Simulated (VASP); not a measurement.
AlGaN2: single point with r2SCAN

The system is AlGaN2.

```
CELL_PARAMETERS angstrom
1.46028 0.84309 4.77069
-1.46028 0.84309 4.77069
0.00000 -1.68618 4.77069
ATOMIC_POSITIONS crystal
Al 0.00000 0.00000 0.00000
Ga 0.50000 0.50000 0.50000
N 0.25340 0.25340 0.25340
N 0.74660 0.74660 0.74660
```

| Item | Value |
| --- | --- |
| Program | VASP 6.6.1 |
| Task | single point |
| Functional | r2SCAN |
| Potentials or basis | VASP PAW PBE potentials, release 64 (Al, Ga_d, N) |
| Cutoff | 660 eV |
| k mesh | 6 × 6 × 6 |
| Occupations | gaussian, width 0.01 eV |
| Spin | no spin polarisation |

```json
{"Pressure": "0.4 GPa", "Largest force": "0.084 eV/Å", "Band gap on the k mesh": "3.08 eV (least direct gap 3.57 eV)"}
```

Forces on the atoms (eV/Å):
```
Al   0.000  0.000  0.000
Ga   0.000  0.000  0.000
N    0.000  0.000  0.084
N    0.000  0.000 -0.084
```

Stress tensor (GPa, compression positive):
```
0.36 0.00 0.00
0.00 0.36 0.00
0.00 0.00 0.49
```

Levels at points of the mesh, in eV from the valence-band top:
```tsv
k point	band 9	band 10	band 11	band 12	band 13	band 14	band 15	band 16	band 17	band 18
(0.00, 0.00, 0.00)	-0.60	-0.60	-0.18	-0.16	-0.16	4.56	6.25	10.91	10.91	12.52
(0.50, 0.00, 0.00)	-6.81	-3.90	-3.21	-2.08	-1.69	5.38	6.74	9.57	10.18	11.79
(0.50, 0.50, 0.00)	-7.31	-2.93	-2.92	-0.54	-0.49	3.08	6.14	7.36	10.79	10.82
(0.50, 0.50, 0.50)	-4.47	-0.81	-0.81	0.00	0.00	6.60	6.81	10.85	12.11	12.11
```

Run time: 3 min on 1 thread of Intel Xeon 8481C, with other jobs on the host, peak memory 0.3 GiB.

Caveat: the k points lie up to 0.42 Å⁻¹ apart; the PAW data sets were made with another functional, which shifts forces and pressure a little. A k mesh can miss the band edges.
